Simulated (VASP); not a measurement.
## Ti: single point with PBE

The system is Ti, a slab with vacuum.

```
CELL_PARAMETERS angstrom
2.93619 0.00000 0.00000
-1.46809 2.54281 0.00000
0.00000 0.00000 33.74136
ATOMIC_POSITIONS crystal
Ti 0.33333 0.66667 0.29637
Ti 0.66667 0.33333 0.36035
Ti 0.33333 0.66667 0.43227
Ti 0.66667 0.33333 0.49913
```

| Property | Result |
| --- | --- |
| Program | VASP 6.6.1 |
| Task | single point |
| Functional | PBE |
| Potentials or basis | VASP PAW PBE potentials, release 64 (Ti_sv) |
| Cutoff | 400 eV |
| k mesh | 15 × 15 × 1 |
| Occupations | methfessel-paxton, width 0.1 eV |
| Spin | no spin polarisation |
| Dipole correction | yes |
| Further INCAR settings | ALGO = Normal; EDIFF = 1e-06; NBANDS = 32; NELMDL = -8 |

- Largest force: 0.446 eV/Å
- Band gap on the k mesh: zero (bands 24 and 25 overlap by 1.12 eV)

Forces on the atoms (eV/Å):
```
Ti   0.000  0.000  0.006
Ti   0.000  0.000  0.002
Ti   0.000  0.000  0.438
Ti   0.000  0.000 -0.446
```

Levels at points of the mesh, in eV from the Fermi level:
| k point | band 21 | band 22 | band 23 | band 24 | band 25 | band 26 | band 27 | band 28 |
| --- | --- | --- | --- | --- | --- | --- | --- | --- |
| (0.00, 0.00, 0.00) | -0.30 | -0.02 | 0.45 | 0.63 | 0.63 | 0.64 | 0.70 | 0.70 |

It took 6.3 min on 1 thread of Intel Xeon 8259CL (shared host), peak memory 0.34 GiB.
